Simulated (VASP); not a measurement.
IrO2, 3 atoms in the cell. The cell holds a slab with vacuum, 3 atoms: a = 2.970 Å, b = 2.970 Å, c = 32.000 Å, α = 90.00°, β = 90.00°, γ = 120.00°. 

| Property | Result |
| --- | --- |
| Program | VASP 6.6.1 |
| Task | single point |
| Functional | PBE |
| Dispersion | D3(BJ) |
| Potentials or basis | VASP PAW PBE potentials, release 64 (Ir_sv_GW, O) |
| Cutoff | 520 eV |
| k mesh | 18 × 18 × 1 |
| Occupations | gaussian, width 0.1 eV |
| Spin | no spin polarisation |
| Dipole correction | yes |
| Further INCAR settings | ALGO = Normal; EDIFF = 1e-06; NBANDS = 22; NELMDL = -8 |

Potentials or basis: VASP PAW PBE potentials, release 64 (Ir_sv_GW, O).

Run with:

```console
$ cat potpaw_PBE.64/Ir_sv_GW/POTCAR potpaw_PBE.64/O/POTCAR > POTCAR
$ mpirun -np 1 vasp_std > vasp.out
```

Hardware: 1 thread of AMD EPYC 7R43 64-Core Processor (Zen 3), on a shared host.

Problem. Estimate the wall time of this run.

Solution. Run time: 8.5 min on 1 thread of AMD EPYC 7R43 64-Core Processor (Zen 3), on a shared host, peak memory 0.43 GiB. Counts: scf iterations 25, k points 37.
